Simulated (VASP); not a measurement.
Input of a VASP 6.6.1 run:

Contents of INCAR:

```
ALGO = Normal ; EDIFF = 1E-6
ENCUT = 600 ; GGA = PE
GGA_COMPAT = False ; ISIF = 2
ISMEAR = 0 ; LASPH = True
LCHARG = False ; LMAXMIX = 6
LREAL = False ; LWAVE = False
NBANDS = 24 ; NELM = 200
PREC = Accurate ; SIGMA = 0.2
```

The input KPOINTS:

```
k-points
0
Gamma
  4 4 3
```

POSCAR

```
LaBe2
1.0
    4.1313858827      0.0000000000      0.0000000000
   -2.0656929413      3.5778851272      0.0000000000
    0.0000000000      0.0000000000      8.2385953526
La Be
2 4
Direct
    0.0000000000      0.0000000000      0.7296146692
    0.3333333333      0.6666666667      0.1220746361
    0.5006898880      0.4993101120      0.4548020296
    0.5006898880      0.0013797760      0.4548020296
    0.9986202240      0.4993101120      0.4548020296
    0.0000000000      0.0000000000      0.3673241559
```

Potentials or basis: VASP PAW PBE potentials, release 64 (La, Be).

Run with:

```bash
$ cat potpaw_PBE.64/La/POTCAR potpaw_PBE.64/Be/POTCAR > POTCAR
$ mpirun -np 1 vasp_std > vasp.out
```

Question: Predict the largest force.

Answer: 0.058 eV/Å.

Question: Predict the pressure.

Answer: 0.2 GPa.

Stress tensor (GPa, compression positive):
```
 0.27  0.00  0.00
 0.00  0.27  0.00
 0.00  0.00 -0.04
```

Caveat: the k points lie up to 0.44 Å⁻¹ apart.

The PBE single point behind this (6 atoms in its input) needed 62 s of wall time on one MPI rank of Intel Xeon 8481C. The host was shared, so the time is rough.
